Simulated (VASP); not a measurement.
Here is a VASP 6.6.1 calculation.

The input INCAR:

```
SYSTEM = Sn2TeO3
  PREC = Accurate
  ENCUT = 600
  EDIFF = 1E-6
  ISMEAR = 0
  SIGMA = 0.15
  LREAL = .False.
  LASPH = .True.
  NELM = 120
  ALGO = Normal
  ISIF = 2
  LWAVE = .False.
  LCHARG = .False.
  GGA = PE
  NBANDS = 35
  GGA_COMPAT = .False.
```

KPOINTS

```
Automatic mesh
0
Gamma
  3 3 3
  0 0 0
```

File POSCAR:

```
Sn2TeO3
1.0
    3.2704838034     -4.6994413675      0.0000000000
    3.2704838034      4.6994413675      0.0000000000
    0.0000000000      0.0000000000      3.6183753546
Sn Te O
2 1 3
Direct
    0.5000000000      0.0000000000      0.5000000000
    0.0000000000      0.5000000000      0.5000000000
    0.0000000000      0.0000000000      0.0000000000
    0.7675770272      0.2324229728      0.0000000000
    0.2324229728      0.7675770272      0.0000000000
    0.5000000000      0.5000000000      0.5000000000
```

Potentials or basis: VASP PAW PBE potentials, release 64 (Sn_d, Te, O).

Launch:

```bash
$ cat potpaw_PBE.64/Sn_d/POTCAR potpaw_PBE.64/Te/POTCAR potpaw_PBE.64/O/POTCAR > POTCAR
$ mpirun -np 1 vasp_std > vasp.out
```

(1) Estimate the band gap on the k mesh.

(2) Estimate the largest force.

Results:

(1) zero (bands 26 and 27 overlap by 0.97 eV).

(2) 0.049 eV/Å.

Caveat: the k points lie up to 0.58 Å⁻¹ apart, too coarse for converged energies and pressures of a metal; spin-orbit coupling is left out, which moves the levels of the heavy elements.

The PBE single point behind this (6 atoms in its input) needed 55 s (wall time) on one MPI rank of Intel Xeon Platinum 8259CL (Skylake/Cascade Lake). The host was shared, so the time is rough.
